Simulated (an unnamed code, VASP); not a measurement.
## One calculation of Sr3Cl2, two programs

```
Sr Cl
1.0
     3.64169    2.10253    6.62843
    -3.64169    2.10253    6.62843
     0.00000   -4.20507    6.62843
Sr Cl
6 4
Cartesian
  -1.4112 -2.1025 8.2855
  2.5264 -0.1708 8.2855
  -1.1153 2.2734 8.2855
  1.4112 2.1025 11.5998
  -2.5264 0.1708 11.5998
  1.1153 -2.2734 11.5998
  0.0000 0.0000 16.9458
  0.0000 0.0000 12.8821
  0.0000 0.0000 2.9394
  0.0000 0.0000 7.0032
```

Alike in both runs: task single point; functional PBE; k mesh 3 × 3 × 3; occupations gaussian, width 0.1 eV; no spin polarisation.

```csv
,VASP,unnamed code
version,VASP 6.6.1,unnamed code
potentials or method,"VASP PAW PBE potentials, release 64 (Sr_sv, Cl)","scalar-relativistic, plane waves, PAW"
plane-wave cutoff (eV),520,420
valence electrons in the cell,88,88
```

|  | VASP | unnamed code | unnamed code less VASP |
| --- | --- | --- | --- |
| gap on the k mesh at the Fermi level (eV) | none | none | - |
| pressure (GPa) | 5.1 | 4.9 | -0.14 |
| traceless stress, the component that is largest in VASP (GPa) | -1.21 | -1.19 | +0.019 |
| rms of the force components (eV/Å) | 0.443 | 0.442 | -0.0014 |

Atom by atom the forces differ by 0.002 eV/Å (rms over components). A gap of «none» marks a metal or a gap that the smearing closes. The functional is the same, so the differences come from potentials, cutoffs and numerics.

Run times:

|  | VASP | unnamed code |
| --- | --- | --- |
| wall time | not given | 3.5 s |
| run on | 1 core | 1 thread |
| processor | AMD EPYC 9R45 (Zen 5) | Intel Xeon 6975P-C (Granite Rapids) |
| launch command | `mpirun -np 1 vasp_std > vasp.out` | `dft run input.yaml --threads 1 --pin off --max-ram 2560MiB --backend cpu --events-out ev --progress --plain --runs-dir out` |

Each run was timed once on a host shared with other jobs, which can slow it. A run may also have computed things that aren't shown. The unnamed code was a development build.
